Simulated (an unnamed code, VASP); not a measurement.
# Two plane-wave programs on Fe

```
Fe
1.0
    -1.64933    1.64948    1.25872
     1.64948   -1.64933    1.25872
     3.09276    3.09276   -1.25843
Fe
2
Direct
  0.00002 0.99998 0.00000
  0.74998 0.25002 0.50000
```

Alike in both runs: task single point; functional RPBE; k mesh 17 × 17 × 8; occupations fermi-dirac, width 0.05 eV; collinear spin.

```csv
,VASP,unnamed code
version,VASP 6.6.1,unnamed code
potentials or method,"VASP PAW PBE potentials, release 64 (Fe)","plane waves (420 eV) with PAW, scalar-relativistic"
plane-wave cutoff (eV),520,420
valence electrons in the cell,16,32
```

```csv
,VASP,unnamed code,unnamed code less VASP
pressure (GPa),-5.2,-5.1,+0.11
net moment per atom (μB),2.63,2.63,0.000
size of the moment on the site where the two differ most (μB),2.65,2.69,+0.046
```

VASP's potentials were made for PBE, not for RPBE. Site moments also hang on the region over which each program counts them. VASP's potentials hold 16 valence electrons a cell and the unnamed code's 32, so a difference there can come from the potentials and not from the codes.

Run times:

- unnamed code: 26 s of wall time on 2 threads of an Arm Neoverse V2, started by `dft run input.yaml --threads 2 --pin off --max-ram 5120MiB --backend cpu --events-out ev --progress --plain --runs-dir out`.

Each time is that of a single run on a host shared with other jobs, which can slow it. A run may also have computed things that aren't shown. The unnamed code was a development build. These times show the scale of the cost.
